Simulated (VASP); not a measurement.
Input of a VASP 6.6.1 run:

INCAR

```
SYSTEM = TaN
  PREC = Accurate
  ENCUT = 600
  EDIFF = 1E-6
  ISMEAR = 0
  SIGMA = 0.1
  LREAL = .False.
  LASPH = .True.
  NELM = 100
  ALGO = Normal
  ISIF = 3
  LWAVE = .False.
  LCHARG = .False.
  GGA = PS
  IBRION = 2
  NSW = 70
  EDIFFG = -0.008
  PSTRESS = -30.0
```

KPOINTS

```
regular mesh
0
Gamma
  12 12 12
  0 0 0
```

POSCAR

```
TaN
1.0
    5.2544427181      0.0000000000      0.0000000000
   -2.6272213591      4.5504808766      0.0000000000
    0.0000000000      0.0000000000      2.9311184485
Ta N
3 3
Direct
    0.0000000000      0.0000000000      0.0000000000
    0.3333333333      0.6666666667      0.5000000000
    0.6666666667      0.3333333333      0.5000000000
    0.5000000000      0.0000000000      0.0000000000
    0.5000000000      0.5000000000      0.0000000000
    0.0000000000      0.5000000000      0.0000000000
```

Potentials or basis: VASP PAW PBE potentials, release 64 (Ta_pv, N).

The run is started by

```bash
$ cat potpaw_PBE.64/Ta_pv/POTCAR potpaw_PBE.64/N/POTCAR > POTCAR
$ mpirun -np 1 vasp_std > vasp.out
```

(1) Predict the band gap on the k mesh.

(2) What does it give for the space group after relaxing (to 0.1 Å)?

(3) Predict the relaxed volume.

Results:

(1) zero (bands 24 and 25 overlap by 2.15 eV).

(2) P6/mmm (No. 191).

(3) 11.50 Å³/atom.

Caveat: the cell is relaxed towards a set pressure, so the run minimises the enthalpy, not the energy; the PAW data sets were made with another functional, which shifts forces and pressure a little; spin-orbit coupling is left out, which moves the levels of the heavy elements.

The PBEsol cell relaxation behind this (6 atoms in its input) took 24 min of wall time on one MPI rank of Intel Xeon 8259CL. The host was shared with other jobs, which can slow a run.
